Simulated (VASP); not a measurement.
# SnH2 (Immm) in VASP: single point with PBE

Aim: the single point of SnH2 with PBE.

Program: VASP 6.6.1. These are calculated values, not measurements. Logs are shortened: lines on timing, memory, paths and dates and some standing lists are left out, and cuts for length are marked.

## (1) The cell of the first run

The structure is orthorhombic, space group Immm (No. 71). Conventional cell: a = 3.021 Å, b = 5.501 Å, c = 6.200 Å, α = 90.00°, β = 90.00°, γ = 90.00°. Within 3.7 Å of Sn (site symmetry mmm) lie 12 H at 2.78 to 3.63 Å and 2 Sn at 3.02 Å. Within 1.0 Å of H (site symmetry 2mm) lie 1 H at 0.76 Å.

## (2) Single point, PBE

File INCAR:

```
ALGO = Normal
EDIFF = 1E-6
ENCUT = 500
GGA = PE
GGA_COMPAT = False
ISIF = 2
ISMEAR = 0
LASPH = True
LCHARG = False
LREAL = False
LWAVE = False
NBANDS = 15
NELM = 120
PREC = Accurate
SIGMA = 0.15
```

File KPOINTS:

```
k-points
0
Gamma
  5 5 5
```

File POSCAR:

```
SnH2
1.0
   -1.5103394201      2.7504195432      3.0998430594
    1.5103394201     -2.7504195432      3.0998430594
    1.5103394201      2.7504195432     -3.0998430594
Sn H
1 2
Direct
    0.0000000000      0.5000000000      0.5000000000
    0.5000000000      0.6261665681      0.1261665681
    0.5000000000      0.3738334319      0.8738334319
```

Potentials or basis: VASP PAW PBE potentials, release 64 (Sn_d, H).

Started as:

```bash
cat potpaw_PBE.64/Sn_d/POTCAR potpaw_PBE.64/H/POTCAR > POTCAR
mpirun -np 1 vasp_std > vasp.out
```

OUTCAR:

```text
EDIFF = 1E-6
   ENCUT = 500
   GGA = PE
   ISIF = 2
   ISMEAR = 0
   LASPH = True
   LREAL = False
   NELM = 120
   PREC = Accurate

 ion  position               nearest neighbor table
   1  0.000  0.500  0.500-
   2  0.500  0.626  0.126-   3 0.76
   3  0.500  0.374  0.874-   2 0.76

  LATTYP: Found a body centered orthorhombic cell.
 ALAT       =     3.0206788402
 B/A-ratio  =     1.8210605554
 C/A-ratio  =     2.0524148533

  Lattice vectors:

 A1 = (  -1.5103394201,   2.7504195432,   3.0998430594)
 A2 = (   1.5103394201,  -2.7504195432,   3.0998430594)
 A3 = (   1.5103394201,   2.7504195432,  -3.0998430594)

Analysis of symmetry for initial positions (statically):
=====================================================================
 Subroutine PRICEL returns:
 Original cell was already a primitive cell.

 Routine SETGRP: Setting up the symmetry group for a
 body centered orthorhombic supercell.

 Subroutine GETGRP returns: Found  8 space group operations
 (whereof  8 operations were pure point group operations)
 out of a pool of  8 trial point group operations.

The static configuration has the point symmetry D_2h.

Analysis of symmetry for dynamics (positions and initial velocities):
=====================================================================
 Subroutine PRICEL returns:
 Original cell was already a primitive cell.

 Routine SETGRP: Setting up the symmetry group for a
 body centered orthorhombic supercell.

 Subroutine GETGRP returns: Found  8 space group operations
 (whereof  8 operations were pure point group operations)
 out of a pool of  8 trial point group operations.

The dynamic configuration has the point symmetry D_2h.

 Subroutine INISYM returns: Found  8 space group operations
 (whereof  8 operations are pure point group operations),
 and found     1 'primitive' translations

----------------------------------------------------------------------------------------

                                     Primitive cell

  volume of cell :      51.5078

  direct lattice vectors                    reciprocal lattice vectors
    -1.510339420  2.750419543  3.099843059     0.000000000  0.181790448  0.161298488
     1.510339420 -2.750419543  3.099843059     0.331051414  0.000000000  0.161298488
     1.510339420  2.750419543 -3.099843059     0.331051414  0.181790448  0.000000000

  length of vectors
     4.410777689  4.410777689  4.410777689     0.243032856  0.368255673  0.377680825

  position of ions in fractional coordinates (direct lattice)
     0.000000000  0.500000000  0.500000000
     0.500000000  0.626166568  0.126166568
     0.500000000  0.373833432  0.873833432

  ion indices of the primitive-cell ions
   primitive index   ion index
                 1           1
                 2           2
                 3           3

----------------------------------------------------------------------------------------

 KPOINTS: k-points

Automatic generation of k-mesh.
 Grid dimensions read from file:
 generate k-points for:    5    5    5

 Generating k-lattice:

  Cartesian coordinates                     Fractional coordinates (reciprocal lattice)
     0.000000000  0.036358090  0.032259698     0.200000000  0.000000000  0.000000000
     0.066210283  0.000000000  0.032259698     0.000000000  0.200000000  0.000000000
     0.066210283  0.036358090  0.000000000     0.000000000  0.000000000  0.200000000

  Length of vectors
     0.048606571  0.073651135  0.075536165

  Shift w.r.t. Gamma in fractional coordinates (k-lattice)
     0.000000000  0.000000000  0.000000000

 Subroutine IBZKPT returns following result:
 ===========================================

 Found     27 irreducible k-points:

 Following reciprocal coordinates:
            Coordinates               Weight
  0.000000  0.000000  0.000000      1.000000
  0.200000 -0.000000  0.000000      4.000000
  0.400000  0.000000  0.000000      4.000000
 -0.000000  0.200000  0.000000      4.000000
  0.200000  0.200000  0.000000      8.000000
  0.400000  0.200000  0.000000      8.000000
[... 16 lines left out ...]
 -0.400000 -0.200000  0.200000      4.000000
 -0.200000 -0.200000  0.200000      2.000000
 [... further k-points ...]
   k-points           NKPTS =     27   k-points in BZ     NKDIM =     27   number of bands    NBANDS=     15
   number of dos      NEDOS =    301   number of ions     NIONS =      3
   total plane-waves  NPLWV =  32768
   dimension x,y,z NGX =    32 NGY =   32 NGZ =   32
   dimension x,y,z NGXF=    64 NGYF=   64 NGZF=   64
   ions per type =               1   2
   NGX,Y,Z   is equivalent  to a cutoff of  12.06, 12.06, 12.06 a.u.
   NGXF,Y,Z  is equivalent  to a cutoff of  24.12, 24.12, 24.12 a.u.
 SYSTEM =  unknown system
   PREC   = accura    normal or accurate (medium, high low for compatibility)
   ISTART =      0    job   : 0-new  1-cont  2-samecut
   ICHARG =      2    charge: 1-file 2-atom 10-const
   ISPIN  =      1    spin polarized calculation?
   LNONCOLLINEAR =      F non collinear calculations
   LSORBIT =      F    spin-orbit coupling
   LASPH  =      T    aspherical Exc in radial PAW
   ENCUT  =  500.0 eV  36.75 Ry    6.06 a.u.   8.04  8.04  8.04*2*pi/ulx,y,z
   NELM   =    120;   NELMIN=  2; NELMDL= -5     # of ELM steps
   EDIFF  = 0.1E-05   stopping-criterion for ELM
   LREAL  =      F    real-space projection
   EDIFFG = 0.1E-04   stopping-criterion for IOM
   NSW    =      0    number of steps for IOM
   IBRION =     -1    ionic relax: 0-MD 1-quasi-New 2-CG
   NFREE  =      0    steps in history (QN), initial steepest desc. (CG)
   ISIF   =      2    stress and relaxation
   ISYM   =      2    0-nonsym 1-usesym 2-fastsym
   POTIM  = 0.5000    time-step for ionic-motion
   TEBEG  =    0.0;   TEEND  =   0.0 temperature during run
   PSTRESS=    0.0 pullay stress
   NELECT =      16.0000    total number of electrons
   NUPDOWN=      -1.0000    fix difference up-down
   EMIN   =  10.00;   EMAX   =-10.00  energy-range for DOS
   EFERMI =   0.00;   METHOD = LEGACY
   ISMEAR =     0;   SIGMA  =   0.15  broadening in eV -4-tet -1-fermi 0-gaus
   EFERMI_NEDOS =   21; number of points for ismear=-14 and -15
   IALGO  =     38    algorithm
   IMIX   =      4    mixing-type and parameters
     AMIX     =   0.40;   BMIX     =  1.00
     AMIX_MAG =   1.60;   BMIX_MAG =  1.00
  volume/ion in A,a.u.               =      17.17       115.86
  Fermi-wavevector in a.u.,A,eV,Ry     =   1.108725  2.095186 16.725243  1.229271
  Thomas-Fermi vector in A             =   2.245256
   LORBIT       =      0    0 simple, 1 ext, 2 COOP (PROOUT), +10 PAW based schemes
   GGA     = PE    functional components
   LHFCALC =     F    Hartree Fock is set to
   AEXX    =    0.0000 exact exchange contribution
   IVDW    =     0    specifies the selected vdW correction
   LEPSILON=     F    determine dielectric tensor
   LRPA    =     F    only Hartree local field effects (RPA)
 non-spin polarized calculation
 Gauss-broadening in eV      SIGMA  =   0.15
  energy-cutoff  :      500.00
  volume of cell :       51.51
 maximum number of plane-waves:      1336
   NGX = 17   NGY = 17   NGZ = 17

 number of electron      15.9999999 magnetization

 Free energy of the ion-electron system (eV)
  ---------------------------------------------------
  ext. energy  EPLUGINS =         0.00000000
  ---------------------------------------------------
  free energy    TOTEN  =        -9.34311769 eV

  energy without entropy =       -9.33015740  energy(sigma->0) =       -9.33663754

 E-fermi :   3.2760     XC(G=0):  -8.3523

 val. band max:        3.0259655512   @ k =  -0.2000  -0.4000   0.2000
 cond. band min:       3.2967016939   @ k =  -0.4000   0.2000   0.0000
 fundamental gap:      0.2707361427
 Fermi energy:         3.2760042015

 k-point     1 :       0.0000    0.0000    0.0000
  band No.  band energies     occupation
      1     -18.3532      2.00000
      2     -18.2808      2.00000
      3     -18.2640      2.00000
      4     -18.1299      2.00000
      5     -18.0752      2.00000
      6      -6.6120      2.00000
      7      -2.6436      2.00000
      8       3.5871      0.00336
      9       4.2561      0.00000
     10       8.1491      0.00000
     11      10.9136      0.00000
     12      11.8984      0.00000
     13      12.0558      0.00000
     14      13.6532      0.00000
     15      15.6004      0.00000

 k-point     2 :       0.2000   -0.0000    0.0000
  band No.  band energies     occupation
      1     -18.3530      2.00000
      2     -18.2778      2.00000
      3     -18.2648      2.00000
      4     -18.1296      2.00000
      5     -18.0748      2.00000
      6      -6.3260      2.00000
      7      -3.1396      2.00000
      8       3.3475      0.50022
      9       4.1704      0.00000
     10       8.7726      0.00000
     11      10.7044      0.00000
     12      11.7539      0.00000
     13      12.1871      0.00000
     14      13.3990      0.00000
     15      14.4840      0.00000

 k-point     3 :       0.4000    0.0000    0.0000
  band No.  band energies     occupation
      1     -18.3528      2.00000
      2     -18.2733      2.00000
      3     -18.2656      2.00000
      4     -18.1291      2.00000
      5     -18.0739      2.00000
      6      -5.5137      2.00000
      7      -4.2898      2.00000
      8       2.8253      1.99998
      9       4.8029      0.00000
     10       8.0146      0.00000
     11      10.2417      0.00000
     12      11.5378      0.00000
     13      13.0694      0.00000
     14      14.1329      0.00000
     15      14.9951      0.00000
[... 343 lines left out ...]
 k-point    23 :      -0.4000   -0.2000    0.2000
  band No.  band energies     occupation
      1     -18.3536      2.00000
      2     -18.2702      2.00000
      3     -18.2673      2.00000
      4     -18.1286      2.00000
      5     -18.0734      2.00000
      6      -5.5312      2.00000
      7      -3.8563      2.00000
      8       2.1957      2.00000
      9       2.9822      1.99440
     10       9.4354      0.00000
     11      10.8764      0.00000
     12      12.0624      0.00000
     13      14.0282      0.00000
     14      14.3446      0.00000
     15      14.5694      0.00000

 k-point    24 :      -0.2000   -0.2000    0.2000
  band No.  band energies     occupation
      1     -18.3536      2.00000
      2     -18.2745      2.00000
      3     -18.2663      2.00000
      4     -18.1292      2.00000
      5     -18.0743      2.00000
      6      -6.1701      2.00000
      7      -3.0890      2.00000
      8       2.5110      2.00000
      9       3.6622      0.00027
     10       9.2390      0.00000
     11      10.3872      0.00000
     12      11.2152      0.00000
     13      13.8098      0.00000
     14      13.9998      0.00000
     15      15.3486      0.00000

 [... further k-points ...]
[... 5 lines left out ...]
  --------------------------------------------------------------------------------------
  -------------------------------------------------------------------------------------
  Total        0.1141577      0.0576802      0.0545144      0.0000000      0.0000000      0.0000000
  in kB        3.5509340      1.7941736      1.6956977      0.0000000      0.0000000      0.0000000
  external PRESSURE =       2.3469351 kB  Pullay stress =       0.0000000 kB

 VOLUME and BASIS-vectors are now :
 -----------------------------------------------------------------------------
  energy-cutoff  :      500.00
  volume of cell :       51.51
      direct lattice vectors                 reciprocal lattice vectors
    -1.510339420  2.750419543  3.099843059     0.000000000  0.181790448  0.161298488
     1.510339420 -2.750419543  3.099843059     0.331051414  0.000000000  0.161298488
     1.510339420  2.750419543 -3.099843059     0.331051414  0.181790448  0.000000000

 POSITION                                       TOTAL-FORCE (eV/Angst)
 -----------------------------------------------------------------------------------
      1.51034      0.00000      0.00000        -0.000000     -0.000000      0.000000
      0.38111      0.00000      3.09984        -0.027625     -0.000000     -0.000000
      1.12923      2.75042      0.00000         0.027625      0.000000      0.000000
 -----------------------------------------------------------------------------------
    total drift:                                0.000000      0.000000     -0.000000

  FREE ENERGIE OF THE ION-ELECTRON SYSTEM (eV)
  ---------------------------------------------------
  free  energy   TOTEN  =        -9.3431176874 eV

  energy  without entropy=       -9.3301574001  energy(sigma->0) =       -9.33663754
```

Wall time 30 s (1 thread of Intel Xeon 8259CL, shared host); peak memory 0.18 GiB.

What came out:

| Item | Value |
| --- | --- |
| Free energy | -9.3431 eV |
| Pressure | 0.2 GPa |
| Largest force | 0.028 eV/Å |
| Band gap on the k mesh | zero (band 8 reaches 4.29 eV, above the bottom of band 9 at 1.45 eV) |

Forces in eV/Å, atoms in the order of the input:
```
Sn   0.000  0.000  0.000
H   -0.028  0.000  0.000
H    0.028  0.000  0.000
```

Levels at points of the mesh, in eV from the Fermi level:
```tsv
k point	band 4	band 5	band 6	band 7	band 8	band 9	band 10	band 11	band 12	band 13
(0.00, 0.00, 0.00)	-21.41	-21.35	-9.89	-5.92	0.31	0.98	4.87	7.64	8.62	8.78
```

Caveat: the k points lie up to 0.47 Å⁻¹ apart; spin-orbit coupling is left out, which moves the levels of the heavy elements.
